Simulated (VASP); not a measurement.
Here is a VASP 6.6.1 calculation.

The input POSCAR:

```
BiB
1.0
    0.0000000000      2.7448744688      2.6551170736
    2.7448744688      0.0000000000      2.6551170736
    2.7448744688      2.7448744688      0.0000000000
B Bi
1 1
Direct
    0.0000000000      0.0000000000      0.0000000000
    0.2500000000      0.2500000000      0.2500000000
```

File INCAR.step1:

```
SYSTEM = BiB
PREC = Accurate
ENCUT = 550
ISMEAR = 0
SIGMA = 0.01
LREAL = .FALSE.
LASPH = .TRUE.
NELM = 120
NBANDS = 16
GGA = PE
ALGO = Normal
EDIFF = 1E-5
LWAVE = .TRUE.
LCHARG = .FALSE.
GGA_COMPAT = .FALSE.
```

File INCAR.step2:

```
SYSTEM = BiB
PREC = Accurate
ENCUT = 550
EDIFF = 1E-6
ISMEAR = 0
SIGMA = 0.01
LREAL = .FALSE.
LASPH = .TRUE.
NELM = 120
ALGO = Normal
ISIF = 2
LWAVE = .FALSE.
LCHARG = .FALSE.
METAGGA = R2SCAN
LMIXTAU = .TRUE.
NBANDS = 16
ISTART = 1
GGA_COMPAT = .FALSE.
```

KPOINTS

```
Automatic mesh
0
G
  8 8 8
  0 0 0
```

Potentials or basis: VASP PAW PBE potentials, release 64 (B, Bi_d).

The run is started by

```console
$ cat potpaw_PBE.64/B/POTCAR potpaw_PBE.64/Bi_d/POTCAR > POTCAR
$ cp INCAR.step1 INCAR
$ mpirun -np 1 vasp_std > vasp.out
$ cp INCAR.step2 INCAR
$ mpirun -np 1 vasp_std > vasp.out
```

What does it give for the pressure?

2.8 GPa.

What does it give for the band gap on the k mesh?

0.40 eV (least direct gap 0.47 eV).

Stress tensor (GPa, compression positive):
```
1.73 0.00 0.00
0.00 1.73 0.00
0.00 0.00 4.95
```

Caveat: the cell differs from its parent crystal (uniaxial z strain -3.3%); the structure was generated, so it needn't be the stable form of BiB; the PAW data sets were made with another functional, which shifts forces and pressure a little; spin-orbit coupling is left out, which moves the levels of the heavy elements. A k mesh can miss the band edges.

The r2SCAN single point behind this (2 atoms in its input) needed 2.6 min (wall time) on one MPI rank of Intel Xeon 8481C. The host was shared with other jobs, which can slow a run.
